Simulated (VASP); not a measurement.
Input of a VASP 6.6.1 run:

File INCAR:

```
ALGO     = Normal         # electronic algorithm
EDIFF    = 1E-6           # SCF threshold, eV
ENCUT    = 910            # plane-wave cutoff, eV
GGA      = PS             # functional
GGA_COMPAT= F            
ISIF     = 2              # what is computed and relaxed
ISMEAR   = -1             # smearing method
LASPH    = T              # aspherical terms in the spheres
LCHARG   = T              # write CHGCAR
LELF     = T              # ELF
LREAL    = Auto         
LVHAR    = T            
LWAVE    = F              # write WAVECAR
NBANDS   = 101            # bands
NELM     = 120            # most SCF steps
PREC     = Accurate       # precision mode
SIGMA    = 0.02           # smearing width, eV
```

KPOINTS

```
k-points
0
Gamma
  1 1 1
```

Contents of POSCAR:

```
CO2
1.0
    8.7065880000      0.0000000000      0.0000000000
    0.0000000000      8.7065880000      0.0000000000
    0.0000000000      0.0000000000      8.7065880000
C O
10 20
Direct
    0.7726394279      0.4399627739      0.2924636792
    0.4425567516      0.5192918513      0.9693113699
    1.0147642007      0.0867017851      1.0206083828
    0.4679103025      0.2033916635      0.4678800785
    0.5395646434      0.0492403210      1.0276132519
    0.8062567855      0.3678025943      0.7559483828
    0.7012752031      0.7850235043      0.5648223032
    0.1881254269      0.5752415066      0.3363434808
    0.0809791070      0.9954067979      0.4196307722
    0.1198814746      0.7096549365      0.7523041441
    0.7665905860      0.3555015618      0.3963870468
    0.7784571607      0.5239437350      0.1883617190
    0.4255596944      0.6403186995      0.9143877127
    0.4584660697      0.3977214452      1.0235049267
    0.9445121161      0.1654546301      1.1036159507
    1.0860611079      0.0079307803      0.9392148279
    0.4125585047      0.3102784271      0.4088898075
    0.5236332779      0.0969922156      0.5271768896
    0.6154786371      0.0612413174      0.9178601146
    0.4643133677      0.0369343921      1.1379887470
    0.9099632899      0.2834296388      0.7624980567
    0.7023118628      0.4523457865      0.7489512904
    0.6078519249      0.7256832554      0.4893602625
    0.7959281564      0.8437028456      0.6394959271
    0.0907505193      0.5254294040      0.4141487175
    0.2847953956      0.6247369056      0.2580200470
    0.0319545605      0.8948463073      0.3451692802
    0.1301780616      1.0966200434      0.4919330592
    0.0535614718      0.6368903476      0.8432453430
    0.1866076119      0.7811642273      0.6606995286
```

Potentials or basis: VASP PAW PBE potentials, release 64 (C_h, O_h).

Launch:

```console
$ cat potpaw_PBE.64/C_h/POTCAR potpaw_PBE.64/O_h/POTCAR > POTCAR
$ mpirun -np 1 vasp_gam > vasp.out
```

Question: Predict the pressure.

Answer: -0.1 GPa.

Question: Estimate the largest force.

Answer: 0.193 eV/Å.

Stress tensor (GPa, compression positive):
```
-0.16  0.01 -0.04
 0.01 -0.04 -0.12
-0.04 -0.12 -0.05
```

Caveat: the k points lie up to 0.72 Å⁻¹ apart; the cutoff is under 1.25 times the usual one of these potentials, so pressure, stress and relaxed cells hold a basis-set (Pulay) error; the PAW data sets were made with another functional, which shifts forces and pressure a little.

The PBEsol single point behind this (30 atoms in its input) took 8.6 min on one MPI rank of AMD EPYC 7571. The host was shared, so the time is rough.
